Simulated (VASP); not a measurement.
Here is a VASP 6.6.1 calculation.

The input INCAR:

```
  PREC = Accurate
  ENCUT = 600
  EDIFF = 1E-7
  ISMEAR = -1
  SIGMA = 0.15
  LREAL = F
  LASPH = T
  NELM = 60
  ALGO = Fast
  ISIF = 3
  LWAVE = F
  LCHARG = F
  GGA = PE
  IBRION = 2
  NSW = 80
  EDIFFG = -0.001
```

The input KPOINTS:

```
Automatic mesh
0
Gamma
  24 24 24
```

The input POSCAR:

```
Li
1.0
   -1.7227693538      1.7068202646      1.7236276828
    1.7227693538     -1.7068202646      1.7236276828
    1.7227693538      1.7068202646     -1.7236276828
Li
1
Direct
    0.0000000000      0.5000000000      0.5000000000
```

Potentials or basis: VASP PAW PBE potentials, release 64 (Li_sv).

Launch:

```sh
$ cat potpaw_PBE.64/Li_sv/POTCAR > POTCAR
$ mpirun -np 1 vasp_std > vasp.out
```

**Question.** Predict the band gap on the k mesh.

**Answer.** Zero (an odd number of electrons rules out a gap without spin polarisation).

**Question.** Predict the space group after relaxing (to 0.1 Å).

**Answer.** Im-3m (No. 229).

**Question.** Predict the relaxed cell.

**Answer.** a = 2.968 Å, b = 2.968 Å, c = 2.968 Å, α = 109.34°, β = 109.77°, γ = 109.31°.

**Question.** What does it give for the relaxed volume?

**Answer.** 20.13 Å³/atom.

Final structure:
```cif
data_structure
_symmetry_space_group_name_H-M 'P 1'
_symmetry_Int_Tables_number 1
_cell_length_a 2.9684
_cell_length_b 2.9684
_cell_length_c 2.9684
_cell_angle_alpha 109.337
_cell_angle_beta 109.770
_cell_angle_gamma 109.308
_cell_volume 20.13
loop_
_atom_site_label
_atom_site_type_symbol
_atom_site_fract_x
_atom_site_fract_y
_atom_site_fract_z
_atom_site_occupancy
Li1 Li 0.00000 0.50000 0.50000 1
```

Caveat: the cutoff is under 1.25 times the usual one of these potentials, so pressure, stress and relaxed cells hold a basis-set (Pulay) error.

The PBE cell relaxation behind this needed 11 min of wall time on one MPI rank of Intel Xeon Platinum 8259CL (Skylake/Cascade Lake). The host was shared with other jobs.
